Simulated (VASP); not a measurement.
# AlSi16C16 (a cell with a defect) in VASP: further runs, part 2 of 2

VASP 6.6.1. The steps go on from the part before.

## (3) Single point, PBE

The input, INCAR:

```
PREC = Accurate ; ENCUT = 520
EDIFF = 1E-6 ; ISMEAR = -1
SIGMA = 0.01 ; LREAL = Auto
LASPH = True ; NELM = 120
ALGO = Normal ; ISIF = 2
LWAVE = False ; LCHARG = True
GGA = PE ; LELF = True
LVHAR = True ; NELECT = 130.0
NBANDS = 88 ; GGA_COMPAT = False
```

The input, KPOINTS:

```
Automatic mesh
0
Gamma
  1 1 1
```

The input, POSCAR:

```
AlSi16C16
1.0
    6.1879230300      0.0000000600      0.0000000000
   -3.0939615600      5.3588985100      0.0000000000
    0.0000000000      0.0000000000     10.1287833600
Si C Al
16 16 1
Direct
    0.3291185876      0.1514538816      0.9351816169
    0.1711232726      0.3393111451      0.4361512970
    0.0196689426      0.0147086194      0.6628025066
   -0.0051514293     -0.0010558139      0.1948915215
    0.3239478121      0.6550013914      0.9454983545
    0.1671744312      0.8346278590      0.4265957565
    0.0073429372      0.5111610146      0.6829563585
    0.0019119243      0.5028290786      0.1990896565
    0.8395132277      0.1768542449      1.0371171568
    0.6646371407      0.3368753778      0.4375565991
    0.4991232896      0.0106583414      0.6699982376
    0.5007006373     -0.0023086890      0.1931907249
    0.8381456941      0.6489579796      0.9488235318
    0.6619798028      0.8290141998      0.4341496746
    0.4993238557      0.5010119085      0.6892178213
    0.4971503348      0.4928454915      0.1912824997
    0.3352393297      0.1671908841      0.7428075745
    0.1703194810      0.3360716734      0.2508497723
    0.0030852457     -0.0013467320      0.4828650023
   -0.0045440070     -0.0113252751     -0.0000136245
    0.3499795905      0.6816583617      0.7561902282
    0.1663552940      0.8347840478      0.2433967548
    0.0042457563      0.5115129526      0.4958574808
    0.0086356033      0.5059004186      0.0117718975
    0.8385236977      0.1693861057      0.7043330622
    0.6653091258      0.3339688103      0.2512960254
    0.4929135102     -0.0023042104      0.4883402897
    0.4988768575     -0.0102491267     -0.0002507705
    0.8313292008      0.6860137290      0.7569527087
    0.6589405164      0.8213428473      0.2483051429
    0.4999074942      0.5023605065      0.5044683866
    0.4980088295      0.4862058808     -0.0018495805
   -0.2592562731     -0.0664729858      0.8450586508
```

Potentials or basis: VASP PAW PBE potentials, release 64 (Si, C, Al).

Started as:

```bash
> cat potpaw_PBE.64/Si/POTCAR potpaw_PBE.64/C/POTCAR potpaw_PBE.64/Al/POTCAR > POTCAR
> mpirun -np 1 vasp_gam > vasp.out
```

Wall time 3.2 min (1 thread of Intel Xeon 8259CL, shared host); peak memory 0.37 GiB.

Results (log left out):

```
Free energy   : -228.6341 eV
Largest force : 1.009 eV/Å
```

Forces on the atoms (eV/Å):
```
Si  -0.053 -0.014 -0.065
Si   0.018 -0.017  0.028
Si   0.045  0.103  0.234
Si   0.032  0.008 -0.072
Si  -0.013 -0.010  0.069
Si  -0.003  0.033  0.039
Si   0.027  0.021  0.039
Si   0.014  0.016  0.035
Si   0.064  0.030 -0.165
Si   0.032  0.016 -0.008
Si   0.018  0.090 -0.064
Si   0.025  0.027 -0.021
Si   0.017  0.029  0.023
Si   0.056  0.038  0.009
Si   0.067 -0.030 -0.060
Si   0.004  0.000  0.000
C    0.140  0.025 -0.080
C   -0.006 -0.010  0.001
C    0.031  0.013  0.160
C   -0.022  0.010 -0.118
C    0.089  0.047  0.012
C    0.008  0.021  0.001
C    0.031  0.021  0.008
C   -0.002  0.009  0.024
C    0.003  0.039  0.120
C    0.038  0.011 -0.018
C    0.047  0.017 -0.041
C    0.030  0.031 -0.060
C    0.031 -0.017  0.039
C    0.028  0.025 -0.019
C    0.028  0.019 -0.060
C   -0.012 -0.001  0.018
Al  -0.810 -0.602 -0.009
```

Levels at points of the mesh, in eV from the Fermi level:
```
           k point  band 61  band 62  band 63  band 64  band 65  band 66  band 67  band 68  band 69  band 70
(0.00, 0.00, 0.00)    -1.59    -0.90    -0.88    -0.71    -0.25     0.71     0.98     1.13     1.31     1.61
```

Caveat: the k points lie up to 1.17 Å⁻¹ apart, too coarse for converged energies, forces and pressures; the cell carries a net charge on a neutralising background, which shifts energy and pressure; the cell is charged against a uniform background, so pressure and absolute levels hang on convention.

## (4) Single point, PBE, collinear spin

The input, INCAR:

```
SYSTEM = AlSi16C16
  PREC = Accurate
  ENCUT = 520
  EDIFF = 1E-6
  ISMEAR = -1
  SIGMA = 0.01
  LREAL = Auto
  LASPH = .True.
  NELM = 200
  ALGO = Normal
  ISIF = 2
  LWAVE = .False.
  LCHARG = .True.
  ISPIN = 2
  MAGMOM = 0 0.01 0.01 0.01 0 0.01 0.01 0 0 0.01 0.01 0 0 0.01 0.05 0 0 0 0.02 0.01 0.04 0 0 0 0 0.01 0 0 0 0 0.02 0 0.01
  LORBIT = 11
  NUPDOWN = 1.0
  GGA = PE
  LELF = .True.
  LVHAR = .True.
  NBANDS = 92
  GGA_COMPAT = .False.
```

The input, KPOINTS:

```
regular mesh
0
Gamma
  1 1 1
  0 0 0
```

The input, POSCAR:

```
AlSi16C16
1.0
    6.1879230300      0.0000000600      0.0000000000
   -3.0939615600      5.3588985100      0.0000000000
    0.0000000000      0.0000000000     10.1287833600
Si C Al
16 16 1
Direct
    0.3300055383      0.1557876080      0.9503750508
    0.1625074280      0.3198939086      0.4369550461
   -0.0080664466     -0.0026598749      0.6928783794
   -0.0002916460     -0.0128649572      0.1927300576
    0.3465804942      0.6815574082      1.0337921770
    0.1743325859      0.8281578726      0.4377205872
   -0.0225125604      0.5211473955      0.6655004614
    0.0121573071      0.4976992929      0.1923921098
    0.8271191759      0.1524365406      0.9444859920
    0.6691278120      0.3273519654      0.4267988411
    0.5481851767      0.0567708022      0.6631153774
    0.5100819739      0.0035162020      0.1998726726
    0.8278711958      0.6483878998      0.9391999673
    0.6730469179      0.8232663767      0.4363174572
    0.5434714818      0.4270565981      0.6610484954
    0.4988192701      0.4977735565      0.1932278469
    0.2935956811      0.1997660490      0.7731342178
    0.1635699916      0.3162584600      0.2501204646
    0.0034841395     -0.0096557156      0.5075856416
   -0.0085766537     -0.0213278903      0.0028783319
    0.2895174075      0.7603379640      0.7144746553
    0.1729471155      0.8321766089      0.2510400222
   -0.0038953097      0.4910749840      0.4863012491
    0.0042469284      0.4876662611     -0.0019835551
    0.8614502478      0.1916791196      0.7519996953
    0.6749651116      0.3405029888      0.2429514891
    0.5149207925     -0.0037556283      0.4807964419
    0.5118057400      0.0150213648      0.0122545814
    0.8117904557      0.6648026539      0.7526146753
    0.6747247868      0.8290225969      0.2515397861
    0.4956163466      0.4864242093      0.4890325742
    0.4991918269      0.4916443118      0.0025058291
    0.2376856725      0.4732468773      0.8276755166
```

Started as:

```bash
> cat potpaw_PBE.64/Si/POTCAR potpaw_PBE.64/C/POTCAR potpaw_PBE.64/Al/POTCAR > POTCAR
> mpirun -np 1 vasp_gam > vasp.out
```

It took 6.8 min on 1 thread of Intel Xeon 8259CL, shared host; peak memory 0.52 GiB.

It converged, with:

| Item | Value |
| --- | --- |
| Free energy | -217.9544 eV |
| Pressure | 14.0 GPa |
| Largest force | 0.241 eV/Å |
| Net moment | 1.00 μB per cell |
| Site moments | Si +0.00, +0.01, -0.00, -0.01 (each value once); C +0.04, +0.00, +0.35, +0.01, -0.00, +0.02 (each value once); Al -0.00 μB |
| Valence electrons inside the program's atomic spheres | Si 1.67, 1.65, 1.69, 1.80, 1.64, 1.62, 1.66, 1.63, 1.78 (each value once); C 2.58, 2.56, 2.57, 2.48, 2.59, 2.62, 2.55, 2.54, 2.63, 2.60 (each value once); Al 0.81 |

Forces in eV/Å, atoms in the order of the input:
```
Si   0.017  0.021  0.011
Si  -0.006  0.022  0.004
Si  -0.003 -0.027 -0.028
Si  -0.006  0.008  0.005
Si   0.045 -0.034 -0.122
Si  -0.009  0.019 -0.002
Si   0.018  0.001  0.011
Si  -0.012  0.017 -0.006
Si  -0.010  0.021  0.030
Si  -0.018  0.014  0.024
Si  -0.012 -0.041  0.025
Si  -0.006  0.006  0.002
Si   0.003  0.009  0.031
Si  -0.020  0.020  0.016
Si  -0.108  0.133  0.085
Si   0.008  0.016 -0.011
C    0.068 -0.035 -0.030
C    0.015  0.008 -0.012
C   -0.004  0.009 -0.022
C    0.003  0.022 -0.002
C    0.150 -0.081 -0.012
C   -0.014  0.011 -0.015
C   -0.013  0.015  0.008
C    0.008  0.013 -0.008
C   -0.029 -0.022 -0.021
C   -0.002 -0.007  0.000
C   -0.024  0.023  0.009
C    0.002 -0.014 -0.025
C    0.057  0.009 -0.010
C   -0.005  0.020  0.001
C   -0.002  0.027  0.033
C    0.028  0.007  0.005
Al  -0.119 -0.209  0.024
```

Stress tensor (GPa, compression positive):
```
19.91 -1.27 -1.05
-1.27 12.47  1.42
-1.05  1.42  9.75
```

Caveat: the k points lie up to 1.17 Å⁻¹ apart, too coarse for converged energies, forces and pressures; the total moment is fixed, so each spin has its own Fermi level and the state may be an excited one.
